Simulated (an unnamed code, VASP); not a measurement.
# Cs3O2: VASP beside the unnamed code

File INCAR:

```
ALGO     = Normal         # electronic algorithm
EDIFF    = 1E-6           # SCF threshold, eV
ENCUT    = 600            # plane-wave cutoff, eV
GGA      = PE             # functional
GGA_COMPAT= F            
ISIF     = 2              # what is computed and relaxed
ISMEAR   = 0              # smearing method
LASPH    = T              # aspherical terms in the spheres
LCHARG   = F              # write CHGCAR
LREAL    = F              # projectors in reciprocal space
LWAVE    = F              # write WAVECAR
NBANDS   = 50             # bands
NELM     = 120            # most SCF steps
PREC     = Accurate       # precision mode
SIGMA    = 0.1            # smearing width, eV
```

The input KPOINTS:

```
k-points
0
Gamma
  4 4 4
```

POSCAR

```
Cs3O2
1.0
    7.0307842633      0.0000000000      0.0000000000
    0.0000000000      7.0307842633      0.0000000000
    0.0000000000      0.0000000000      7.0307842633
Cs O
6 4
Direct
    0.0000000000      0.5000000000      0.5000000000
    0.0000000000      0.5000000000      0.0000000000
    0.5000000000      0.0000000000      0.5000000000
    0.0000000000      0.0000000000      0.5000000000
    0.5000000000      0.0000000000      0.0000000000
    0.5000000000      0.5000000000      0.0000000000
    0.2500000000      0.2500000000      0.2500000000
    0.2500000000      0.7500000000      0.7500000000
    0.7500000000      0.7500000000      0.2500000000
    0.7500000000      0.2500000000      0.7500000000
```

Input for the unnamed code:

```yaml
crystal:
  lattice:
    - [7.0307842633, 0.0, 0.0]
    - [0.0, 7.0307842633, 0.0]
    - [0.0, 0.0, 7.0307842633]
  atoms:
    - { symbol: Cs, position: [0.0, 0.5, 0.5] }
    - { symbol: Cs, position: [0.0, 0.5, 0.0] }
    - { symbol: Cs, position: [0.5, 0.0, 0.5] }
    - { symbol: Cs, position: [0.0, 0.0, 0.5] }
    - { symbol: Cs, position: [0.5, 0.0, 0.0] }
    - { symbol: Cs, position: [0.5, 0.5, 0.0] }
    - { symbol: O, position: [0.25, 0.25, 0.25] }
    - { symbol: O, position: [0.25, 0.75, 0.75] }
    - { symbol: O, position: [0.75, 0.75, 0.25] }
    - { symbol: O, position: [0.75, 0.25, 0.75] }
basis:
  ecutwfc: 420
kpoints:
  mp_grid: { grid: [4, 4, 4] }
hamiltonian:
  xc: pbe
scf:
  occupations: { method: gaussian, width: 0.1 }
  lower_state_search: "off"
output:
  forces: true
  stress: true
  eigenvalues: true
```

Alike in both runs: task single point; functional PBE; k mesh 4 × 4 × 4; occupations gaussian, width 0.1 eV; no spin polarisation.

|  | VASP | unnamed code |
| --- | --- | --- |
| version | VASP 6.6.1 | unnamed code |
| potentials or method | VASP PAW PBE potentials, release 64 (Cs_sv, O) | scalar-relativistic, plane waves, PAW |
| plane-wave cutoff (eV) | 600 | 420 |
| valence electrons in the cell | 78 | 78 |

```csv
,VASP,unnamed code,unnamed code less VASP
gap on the k mesh at the Fermi level (eV),none,none,-
pressure (GPa),0.7,0.6,-0.11
```

A gap of «none» marks a metal or a gap that the smearing closes. With one functional, cell and mesh, what is left measures potentials, basis and numerics.

Neither program's run includes spin-orbit coupling.

Cost of the runs:

- unnamed code: 14 s of wall time on 1 thread of an Arm Neoverse V2, started by `dft run input.yaml --threads 1 --pin off --max-ram 2560MiB --backend cpu --events-out ev --progress --plain --runs-dir out`.

Each time is that of a single run on a host shared with other jobs, which can slow it. A run may also have computed things that aren't shown. The unnamed code was a development build.
